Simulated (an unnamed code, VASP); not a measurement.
**Two plane-wave programs on Ti2C**

```
Ti C
1.0
     1.50925    0.87136    4.71550
    -1.50925    0.87136    4.71550
     0.00000   -1.74273    4.71550
Ti C
2 1
Direct
  0.75450 0.75450 0.75450
  0.24550 0.24550 0.24550
  0.50000 0.50000 0.50000
```

Alike in both runs: task single point; functional PBEsol; k mesh 10 × 10 × 10; occupations fermi-dirac, width 0.05 eV; no spin polarisation.

```csv
,VASP,unnamed code
version,VASP 6.6.1,unnamed code
potentials or method,"VASP PAW PBE potentials, release 64 (Ti_sv, C)",unnamed-code PAW
plane-wave cutoff (eV),520,420
valence electrons in the cell,28,28
```

The unnamed code gave:

| Quantity | Value |
| --- | --- |
| gap on the k mesh at the Fermi level (eV) | none |
| pressure (GPa) | 7.8 |
| traceless stress, the component that is largest in VASP (GPa) | 0.11 |
| rms of the force components (eV/Å) | 0.250 |

Q: What did VASP give for the same quantities?

A: gap on the k mesh at the Fermi level (eV): none; pressure (GPa): 7.9; traceless stress, the component that is largest in VASP (GPa): 0.08; rms of the force components (eV/Å): 0.262.

VASP's potentials were made for PBE, not for PBEsol. Atom by atom the forces differ by 0.013 eV/Å (rms over components). A gap of «none» marks a metal or a gap that the smearing closes.

Time and hardware:

- unnamed code: 2.7 s of wall time on 1 thread of an Intel Xeon at 2.3 GHz, started by `dft run input.yaml --threads 1 --pin off --max-ram 3584MiB --backend cpu --events-out ev --progress --plain --runs-dir out`.

Each run was timed once on a shared host, so it is rough. A time includes anything else that the run computed. The unnamed code was a development build. These times show the scale of the cost.
